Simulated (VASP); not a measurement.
# Ru (P6_3/mmc) in VASP: single point with PBE

Aim: the single point of Ru with PBE.

Program: VASP 6.6.1. These are calculated values, not measurements. Logs are shortened: lines on timing, memory, paths and dates and some standing lists are left out, and cuts for length are marked.

## Step 1: The cell of the first run

It takes space group P6_3/mmc (No. 194, hexagonal). Conventional cell: a = 2.720 Å, b = 2.720 Å, c = 4.297 Å, α = 90.00°, β = 90.00°, γ = 120.00°. Within 3.5 Å of Ru (site symmetry -6m2) lie 12 Ru at 2.66 to 2.72 Å.

## Step 2: Single point, PBE

Contents of INCAR:

```
PREC = Accurate ; ENCUT = 500
EDIFF = 1E-6 ; ISMEAR = -5
SIGMA = 0.1 ; LREAL = F
LASPH = T ; NELM = 120
ALGO = Normal ; ISIF = 2
LWAVE = F ; LCHARG = F
GGA = PE ; NBANDS = 21
GGA_COMPAT = F
```

Contents of KPOINTS:

```
regular mesh
0
Gamma
  18 18 10
```

Contents of POSCAR:

```
Ru
1.0
    2.7199966805      0.0000000000      0.0000000000
   -1.3599983403      2.3555862235      0.0000000000
    0.0000000000      0.0000000000      4.2967708189
Ru
2
Direct
    0.3333333333      0.6666666667      0.2500000000
    0.6666666667      0.3333333333      0.7500000000
```

Potentials or basis: VASP PAW PBE potentials, release 64 (Ru_pv).

Started as:

```bash
$ cat potpaw_PBE.64/Ru_pv/POTCAR > POTCAR
$ mpirun -np 1 vasp_std > vasp.out
```

OUTCAR:

```text
PREC = Accurate
   ENCUT = 500
   EDIFF = 1E-6
   ISMEAR = -5
   LREAL = F
   LASPH = T
   NELM = 120
   ISIF = 2
   GGA = PE

 ion  position               nearest neighbor table
   1  0.333  0.667  0.250-   2 2.66   2 2.66   2 2.66   2 2.66   2 2.66   2 2.66
   2  0.667  0.333  0.750-   1 2.66   1 2.66   1 2.66   1 2.66   1 2.66   1 2.66

  LATTYP: Found a hexagonal cell.
 ALAT       =     2.7199966805
 C/A-ratio  =     1.5796970819

  Lattice vectors:

 A1 = (   2.7199966805,   0.0000000000,   0.0000000000)
 A2 = (  -1.3599983403,   2.3555862235,   0.0000000000)
 A3 = (   0.0000000000,   0.0000000000,   4.2967708189)

Analysis of symmetry for initial positions (statically):
=====================================================================
 Subroutine PRICEL returns:
 Original cell was already a primitive cell.

 Routine SETGRP: Setting up the symmetry group for a
 hexagonal supercell.

 Subroutine GETGRP returns: Found 24 space group operations
 (whereof 12 operations were pure point group operations)
 out of a pool of 24 trial point group operations.

The static configuration has the point symmetry D_3d.
 The point group associated with its full space group is D_6h.

Analysis of symmetry for dynamics (positions and initial velocities):
=====================================================================
 Subroutine PRICEL returns:
 Original cell was already a primitive cell.

 Routine SETGRP: Setting up the symmetry group for a
 hexagonal supercell.

 Subroutine GETGRP returns: Found 24 space group operations
 (whereof 12 operations were pure point group operations)
 out of a pool of 24 trial point group operations.

The dynamic configuration has the point symmetry D_3d.
 The point group associated with its full space group is D_6h.

 Subroutine INISYM returns: Found 24 space group operations
 (whereof 12 operations are pure point group operations),
 and found     1 'primitive' translations

----------------------------------------------------------------------------------------

                                     Primitive cell

  volume of cell :      27.5302

  direct lattice vectors                    reciprocal lattice vectors
     2.719996680  0.000000000  0.000000000     0.367647508  0.212261387  0.000000000
    -1.359998340  2.355586224  0.000000000     0.000000000  0.424522775  0.000000000
     0.000000000  0.000000000  4.296770819     0.000000000  0.000000000  0.232732916

[... 83 lines left out ...]
   ENCUT  =  500.0 eV  36.75 Ry    6.06 a.u.   4.96  4.96  7.83*2*pi/ulx,y,z
   NELM   =    120;   NELMIN=  2; NELMDL= -5     # of ELM steps
   EDIFF  = 0.1E-05   stopping-criterion for ELM
   LREAL  =      F    real-space projection
   EDIFFG = 0.1E-04   stopping-criterion for IOM
   NSW    =      0    number of steps for IOM
   IBRION =     -1    ionic relax: 0-MD 1-quasi-New 2-CG
   NFREE  =      0    steps in history (QN), initial steepest desc. (CG)
   ISIF   =      2    stress and relaxation
   ISYM   =      2    0-nonsym 1-usesym 2-fastsym
   POTIM  = 0.5000    time-step for ionic-motion
   TEBEG  =    0.0;   TEEND  =   0.0 temperature during run
   PSTRESS=    0.0 pullay stress
   NELECT =      28.0000    total number of electrons
   NUPDOWN=      -1.0000    fix difference up-down
   EMIN   =  10.00;   EMAX   =-10.00  energy-range for DOS
   EFERMI =   0.00;   METHOD = LEGACY
   ISMEAR =    -5;   SIGMA  =   0.10  broadening in eV -4-tet -1-fermi 0-gaus
   EFERMI_NEDOS =   21; number of points for ismear=-14 and -15
   IALGO  =     38    algorithm
   IMIX   =      4    mixing-type and parameters
     AMIX     =   0.40;   BMIX     =  1.00
     AMIX_MAG =   1.60;   BMIX_MAG =  1.00
  volume/ion in A,a.u.               =      13.77        92.89
  Fermi-wavevector in a.u.,A,eV,Ry     =   1.646358  3.111166 36.878526  2.710495
  Thomas-Fermi vector in A             =   2.736000
   LORBIT       =      0    0 simple, 1 ext, 2 COOP (PROOUT), +10 PAW based schemes
   GGA     = PE    functional components
   LHFCALC =     F    Hartree Fock is set to
   AEXX    =    0.0000 exact exchange contribution
   IVDW    =     0    specifies the selected vdW correction
   LEPSILON=     F    determine dielectric tensor
   LRPA    =     F    only Hartree local field effects (RPA)
 non-spin polarized calculation
 Fermi weights with tetrahedron method with Bloechl corrections
  energy-cutoff  :      500.00
  volume of cell :       27.53
 maximum number of plane-waves:       732
 NGX is ok and might be reduce to    20

 number of electron      28.0000013 magnetization

 Free energy of the ion-electron system (eV)
  ---------------------------------------------------
  ext. energy  EPLUGINS =         0.00000000
  ---------------------------------------------------
  free energy    TOTEN  =       -18.46779216 eV

  energy without entropy =      -18.46779216  energy(sigma->0) =      -18.46779216

 E-fermi :  12.5952     XC(G=0): -14.0354

 val. band max:       12.7741580947   @ k =   0.3889   0.0000   0.3000
 cond. band min:      12.5253053848   @ k =   0.2778   0.0000   0.2000
 fundamental gap:     -0.2488527099
 Fermi energy:        12.5952237545

 k-point     1 :       0.0000    0.0000    0.0000
  band No.  band energies     occupation
      1     -31.0122      2.00000
      2     -30.1253      2.00000
      3     -30.1253      2.00000
      4     -29.9609      2.00000
      5     -29.9609      2.00000
      6     -29.9159      2.00000
[... 565 lines left out ...]
     20      23.0143      0.00000
     21      23.6351      0.00000

 [... further k-points ...]

------------------------ aborting loop because EDIFF is reached ----------------------------------------

  FORCE on cell =-STRESS in cart. coord.  units (eV):
  Direction    XX          YY          ZZ          XY          YZ          ZX
  --------------------------------------------------------------------------------------
  -------------------------------------------------------------------------------------
  Total        0.0168878      0.0168878     -0.0884776     -0.0000000      0.0000000      0.0000000
  in kB        0.9828220      0.9828220     -5.1491356     -0.0000000      0.0000000      0.0000000
  external PRESSURE =      -1.0611639 kB  Pullay stress =       0.0000000 kB

 VOLUME and BASIS-vectors are now :
 -----------------------------------------------------------------------------
  energy-cutoff  :      500.00
  volume of cell :       27.53
      direct lattice vectors                 reciprocal lattice vectors
     2.719996680  0.000000000  0.000000000     0.367647508  0.212261387  0.000000000
    -1.359998340  2.355586224  0.000000000     0.000000000  0.424522775  0.000000000
     0.000000000  0.000000000  4.296770819     0.000000000  0.000000000  0.232732916

 POSITION                                       TOTAL-FORCE (eV/Angst)
 -----------------------------------------------------------------------------------
     -0.00000      1.57039      1.07419         0.000000      0.000000      0.000000
      1.36000      0.78520      3.22258        -0.000000     -0.000000      0.000000
 -----------------------------------------------------------------------------------
    total drift:                               -0.000000      0.000000     -0.000000

  FREE ENERGIE OF THE ION-ELECTRON SYSTEM (eV)
  ---------------------------------------------------
  free  energy   TOTEN  =       -18.4677921574 eV

  energy  without entropy=      -18.4677921574  energy(sigma->0) =      -18.46779216
```

OSZICAR:

```text
N       E                     dE             d eps       ncg     rms          rms(c)
DAV:   1     0.280510359834E+03    0.28051E+03   -0.17158E+04  9388   0.144E+03
DAV:   2    -0.142136845829E+02   -0.29472E+03   -0.28592E+03  9549   0.437E+02
DAV:   3    -0.197886691918E+02   -0.55750E+01   -0.55419E+01 10979   0.676E+01
DAV:   4    -0.198302006808E+02   -0.41531E-01   -0.41487E-01 11697   0.555E+00
DAV:   5    -0.198307237596E+02   -0.52308E-03   -0.51821E-03 10672   0.554E-01    0.172E+01
DAV:   6    -0.185473505723E+02    0.12834E+01   -0.29515E+00 10594   0.167E+01    0.445E+00
DAV:   7    -0.184752716807E+02    0.72079E-01   -0.41932E-01 10804   0.475E+00    0.100E+00
DAV:   8    -0.184684453591E+02    0.68263E-02   -0.16746E-02 10182   0.103E+00    0.381E-01
DAV:   9    -0.184677792471E+02    0.66611E-03   -0.11596E-03 10636   0.364E-01    0.338E-02
DAV:  10    -0.184678061339E+02   -0.26887E-04   -0.72319E-05 10584   0.871E-02    0.223E-02
DAV:  11    -0.184677921624E+02    0.13971E-04   -0.10574E-05 10514   0.305E-02    0.170E-03
DAV:  12    -0.184677921574E+02    0.49122E-08   -0.89093E-08  6127   0.321E-03
   1 F= -.18467792E+02 E0= -.18467792E+02  d E =0.000000E+00
```

It took 2 min on 1 thread of Intel Xeon 8481C, shared host; peak memory 0.22 GiB.

What came out:

```
Free energy            : -18.4678 eV
Pressure               : -0.1 GPa
Band gap on the k mesh : zero (bands 14 and 15 overlap by 3.07 eV)
```

Levels at points of the mesh, in eV from the Fermi level:
| k point | band 10 | band 11 | band 12 | band 13 | band 14 | band 15 | band 16 | band 17 | band 18 | band 19 |
| --- | --- | --- | --- | --- | --- | --- | --- | --- | --- | --- |
| (0.00, 0.00, 0.00) | -2.55 | -2.36 | -1.88 | -1.88 | -1.38 | -1.38 | 1.15 | 1.15 | 1.30 | 10.15 |
| (0.50, 0.00, 0.00) | -2.97 | -2.03 | -1.78 | -1.49 | 1.37 | 1.78 | 1.87 | 3.98 | 6.01 | 10.42 |
| (0.00, 0.00, 0.50) | -2.72 | -2.72 | -2.72 | -2.66 | -2.66 | 0.52 | 0.52 | 0.52 | 0.52 | 10.42 |
| (0.50, 0.00, 0.50) | -4.44 | -1.05 | -1.05 | 0.43 | 0.43 | 1.62 | 1.62 | 3.33 | 3.33 | 10.35 |

Caveat: tetrahedron occupations give inexact forces and stress in metals.
